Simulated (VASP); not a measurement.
A run of VASP 6.6.1 is set up as follows.

File INCAR:

```
SYSTEM = Be3Te
ALGO = Normal
EDIFF = 1E-7
EDIFFG = -0.08
ENCUT = 600
GGA = PE
GGA_COMPAT = .FALSE.
IBRION = 2
ISIF = 3
ISMEAR = 0
LASPH = .TRUE.
LCHARG = .FALSE.
LREAL = .FALSE.
LWAVE = .FALSE.
NELM = 120
NELMIN = 4
NSW = 36
PREC = Accurate
SIGMA = 0.2
```

File KPOINTS:

```
k-points
0
G
  6 6 6
  0 0 0
```

The input POSCAR:

```
Be3Te
1.0
    0.0000000000      3.0277329700      3.0277329700
    3.0277329700      0.0000000000      3.0277329700
    3.0277329700      3.0277329700      0.0000000000
Be Te
3 1
Direct
    0.2500000000      0.2500000000      0.2500000000
    0.7500000000      0.7500000000      0.7500000000
    0.0000000000      0.0000000000      0.0000000000
    0.5000000000      0.5000000000      0.5000000000
```

Potentials or basis: VASP PAW PBE potentials, release 64 (Be, Te).

Command:

```console
$ cat potpaw_PBE.64/Be/POTCAR potpaw_PBE.64/Te/POTCAR > POTCAR
$ mpirun -np 1 vasp_std > vasp.out
```

(1) Predict the band gap on the k mesh.

Results:

(1) zero (bands 6 and 7 overlap by 2.82 eV).

Caveat: the relaxation stopped at its first step, so nothing moved; spin-orbit coupling is left out, which moves the levels of the heavy elements.

Cost: the PBE cell relaxation behind this (4 atoms in its input) took 14 s (wall time) on one MPI rank of Intel Xeon 8481C. The host was shared, so the time is rough.
